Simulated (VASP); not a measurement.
# Ge4S in VASP: relaxation of the atoms with PBE

Aim: the relaxation of the atoms of Ge4S with PBE.

All numbers are computed with VASP 6.6.1; they aren't measurements. Logs are shortened: lines on timing, memory, paths and dates and some standing lists are left out, and cuts for length are marked.

**1. The cell of the first run**

The cell holds a slab with vacuum, 5 atoms: a = 4.074 Å, b = 4.074 Å, c = 19.856 Å, α = 90.00°, β = 90.00°, γ = 90.00°.

**2. Relaxation of the atoms, PBE**

The input, INCAR:

```
  PREC = Accurate
  ENCUT = 520
  EDIFF = 1E-6
  ISMEAR = 0
  SIGMA = 0.1
  LREAL = F
  LASPH = T
  NELM = 60
  ALGO = Normal
  ISIF = 2
  LWAVE = F
  LCHARG = F
  LDIPOL = T
  IDIPOL = 3
  DIPOL = 0.5 0.5 0.352
  GGA = PE
  IBRION = 2
  NSW = 36
  EDIFFG = -0.025
```

The input, KPOINTS:

```
Automatic mesh
0
Gamma
  7 7 1
```

The input, POSCAR:

```
Ge4S
1.0
    4.0740542171      0.0000000000      0.0000000000
    0.0000000000      4.0740542171      0.0000000000
    0.0000000000      0.0000000000     19.8557569412
Ge S
4 1
Selective dynamics
Direct
    0.0000000000      0.5000000000      0.2014529092  F F F
    0.0000000000      0.0000000000      0.2739958843  F F F
    0.5000000000      0.0000000000      0.3493666172  F F F
    0.5000000000      0.5000000000      0.4208228861  F F F
    0.7500000000      0.5000000000      0.5122452289  F F T
```

Potentials or basis: VASP PAW PBE potentials, release 64 (Ge_d, S).

Run with:

```bash
> cat potpaw_PBE.64/Ge_d/POTCAR potpaw_PBE.64/S/POTCAR > POTCAR
> mpirun -np 1 vasp_std > vasp.out
```

OUTCAR:

```text
PREC = Accurate
   ENCUT = 520
   EDIFF = 1E-6
   ISMEAR = 0
   LREAL = F
   LASPH = T
   NELM = 60
   ISIF = 2
   GGA = PE
   IBRION = 2
   NSW = 36
   EDIFFG = -0.025

 ion  position               nearest neighbor table
   1  0.000  0.500  0.201-   2 2.49   2 2.49
   2  0.000  0.000  0.274-   1 2.49   1 2.49   3 2.53   3 2.53
   3  0.500  0.000  0.349-   4 2.48   4 2.48   2 2.53   2 2.53
   4  0.500  0.500  0.421-   5 2.08   3 2.48   3 2.48
   5  0.750  0.500  0.512-   4 2.08

  LATTYP: Found a simple tetragonal cell.
 ALAT       =     4.0740542171
 C/A-ratio  =     4.8737095490

  Lattice vectors:

 A1 = (   4.0740542171,   0.0000000000,   0.0000000000)
 A2 = (   0.0000000000,   4.0740542171,   0.0000000000)
 A3 = (   0.0000000000,   0.0000000000,  19.8557569412)

Analysis of symmetry for initial positions (statically):
=====================================================================
 Subroutine PRICEL returns:
 Original cell was already a primitive cell.

 Routine SETGRP: Setting up the symmetry group for a
 simple tetragonal supercell.

 Subroutine GETGRP returns: Found  2 space group operations
 (whereof  2 operations were pure point group operations)
 out of a pool of 16 trial point group operations.

The static configuration has the point symmetry C_1h.

Analysis of symmetry for dynamics (positions and initial velocities):
=====================================================================
 Subroutine PRICEL returns:
 Original cell was already a primitive cell.

 Routine SETGRP: Setting up the symmetry group for a
 simple tetragonal supercell.

 Subroutine GETGRP returns: Found  2 space group operations
 (whereof  2 operations were pure point group operations)
 out of a pool of 16 trial point group operations.

The dynamic configuration has the point symmetry C_1h.

Analysis of constrained symmetry for selective dynamics:
=====================================================================
 Subroutine PRICEL returns:
 Original cell was already a primitive cell.

 Routine SETGRP: Setting up the symmetry group for a
 simple tetragonal supercell.

 Subroutine GETGRP returns: Found  2 space group operations
[... 110 lines left out ...]
   PSTRESS=    0.0 pullay stress
   NELECT =      62.0000    total number of electrons
   NUPDOWN=      -1.0000    fix difference up-down
   EMIN   =  10.00;   EMAX   =-10.00  energy-range for DOS
   EFERMI =   0.00;   METHOD = LEGACY
   ISMEAR =     0;   SIGMA  =   0.10  broadening in eV -4-tet -1-fermi 0-gaus
   EFERMI_NEDOS =   21; number of points for ismear=-14 and -15
   IALGO  =     38    algorithm
   IMIX   =      4    mixing-type and parameters
     AMIX     =   0.40;   BMIX     =  1.00
     AMIX_MAG =   1.60;   BMIX_MAG =  1.00
  volume/ion in A,a.u.               =      65.91       444.80
  Fermi-wavevector in a.u.,A,eV,Ry     =   0.938049  1.772655 11.972247  0.879935
  Thomas-Fermi vector in A             =   2.065221
   LORBIT       =      0    0 simple, 1 ext, 2 COOP (PROOUT), +10 PAW based schemes
   GGA     = PE    functional components
   LHFCALC =     F    Hartree Fock is set to
   AEXX    =    0.0000 exact exchange contribution
   IVDW    =     0    specifies the selected vdW correction
   LEPSILON=     F    determine dielectric tensor
   LRPA    =     F    only Hartree local field effects (RPA)
 conjugate gradient relaxation of ions
 non-spin polarized calculation
 Gauss-broadening in eV      SIGMA  =   0.10
  energy-cutoff  :      520.00
  volume of cell :      329.56
 maximum number of plane-waves:      8917
   NGX = 15   NGY = 15   NGZ = 73

 dipolmoment           0.000000      0.000000     -0.043760 electrons x Angstroem

--------------------------------------- Ionic step        1  -------------------------------------------

 number of electron      61.9999941 magnetization

 Free energy of the ion-electron system (eV)
  ---------------------------------------------------
  ext. energy  EPLUGINS =         0.00000000
  ---------------------------------------------------
  free energy    TOTEN  =       -20.13359119 eV

  energy without entropy =      -20.11439179  energy(sigma->0) =      -20.12399149

------------------------ aborting loop because EDIFF is reached ----------------------------------------

  FORCE on cell =-STRESS in cart. coord.  units (eV):
  Direction    XX          YY          ZZ          XY          YZ          ZX
  --------------------------------------------------------------------------------------
  -------------------------------------------------------------------------------------
  Total       -2.0936082      0.6007693      0.3735399      0.0000000      0.0000000      0.5514921
  in kB      -10.1780817      2.9206413      1.8159654      0.0000000      0.0000000      2.6810802
  external PRESSURE =      -1.8138250 kB  Pullay stress =       0.0000000 kB
[... 65 lines left out ...]
--------------------------------------- Ionic step        3  -------------------------------------------

 number of electron      61.9999941 magnetization

 dipolmoment           0.000000      0.000000      0.094442 electrons x Angstroem

 Free energy of the ion-electron system (eV)
  ---------------------------------------------------
  ext. energy  EPLUGINS =         0.00000000
  ---------------------------------------------------
  free energy    TOTEN  =       -20.13494302 eV

  energy without entropy =      -20.11569653  energy(sigma->0) =      -20.12531977

 E-fermi :  -2.1262     XC(G=0):  -4.2768

 val. band max:       -2.1507825264   @ k =   0.4286   0.0000   0.0000
 cond. band min:      -2.1180036758   @ k =   0.4286   0.2857   0.0000
 fundamental gap:      0.0327788506
 Fermi energy:        -2.1262304841

 k-point     1 :       0.0000    0.0000    0.0000
  band No.  band energies     occupation
      1     -26.9088      2.00000
      2     -26.8870      2.00000
      3     -26.8310      2.00000
      4     -26.8015      2.00000
      5     -26.7974      2.00000
      6     -26.5994      2.00000
[... 629 lines left out ...]
     36       1.2662      0.00000
     37       2.9123      0.00000

------------------------ aborting loop because EDIFF is reached ----------------------------------------

 vacuum level on the upper side and lower side of the slab       (xc-potential included)         0.494        -0.508

  FORCE on cell =-STRESS in cart. coord.  units (eV):
  Direction    XX          YY          ZZ          XY          YZ          ZX
  --------------------------------------------------------------------------------------
  -------------------------------------------------------------------------------------
  Total       -1.9876704      0.6147430      0.7507042      0.0000000      0.0000000      0.7420107
  in kB       -9.6630650      2.9885749      3.6495506      0.0000000      0.0000000      3.6072871
  external PRESSURE =      -1.0083132 kB  Pullay stress =       0.0000000 kB
[... 20 lines left out ...]
  FREE ENERGIE OF THE ION-ELECTRON SYSTEM (eV)
  ---------------------------------------------------
  free  energy   TOTEN  =       -20.1349430154 eV

  energy  without entropy=      -20.1156965328  energy(sigma->0) =      -20.12531977

 reached required accuracy - stopping structural energy minimisation

 vacuum level on the upper side and lower side of the slab         3.889         2.860
```

CONTCAR:

```text
Ge4S
   1.00000000000000
     4.0740542170999996    0.0000000000000000    0.0000000000000000
     0.0000000000000000    4.0740542170999996    0.0000000000000000
     0.0000000000000000    0.0000000000000000   19.8557569411999992
  Ge              S
     4     1
Selective dynamics
Direct
     0.0000000000000000    0.5000000000000000    0.2014529092000004   F   F   F
     0.0000000000000000    0.0000000000000000    0.2739958842999997   F   F   F
     0.5000000000000000    0.0000000000000000    0.3493666171999976   F   F   F
     0.5000000000000000    0.5000000000000000    0.4208228860999981   F   F   F
     0.7500000000000000    0.5000000000000000    0.5115850512621384   F   F   T

  0.00000000E+00  0.00000000E+00  0.00000000E+00
  0.00000000E+00  0.00000000E+00  0.00000000E+00
  0.00000000E+00  0.00000000E+00  0.00000000E+00
  0.00000000E+00  0.00000000E+00  0.00000000E+00
  0.00000000E+00  0.00000000E+00  0.00000000E+00
```

Wall time 12 min (1 thread of AMD EPYC (Zen 3), shared host); peak memory 0.44 GiB.

Results:

```
Free energy               : -20.1349 eV
Energy gained by relaxing : 0.3 meV/atom
Ionic steps               : 3
Band gap on the k mesh    : zero (bands 31 and 32 overlap by 0.43 eV)
```

The path:
```
step  energy change (eV)  largest force on free atoms (eV/Å)  pressure (GPa)
   1              0.0000                              0.2022           -0.18
   2             -0.0013                              0.0536           -0.12
   3             -0.0014                              0.0014           -0.10
```

Final structure:
```
Ge S
1.0
     4.07405    0.00000    0.00000
     0.00000    4.07405    0.00000
     0.00000    0.00000   19.85576
Ge S
4 1
Cartesian
  0.0000 2.0370 4.0000
  0.0000 0.0000 5.4404
  2.0370 0.0000 6.9369
  2.0370 2.0370 8.3558
  3.0555 2.0370 10.1579
```

Levels at points of the mesh, in eV from the Fermi level:
```
           k point  band 29  band 30  band 31  band 32  band 33  band 34
(0.00, 0.00, 0.00)    -1.06    -0.90     0.14     0.97     1.61     1.76
```

The gap in the log of VASP goes by the Fermi energy; the results here count the filled bands.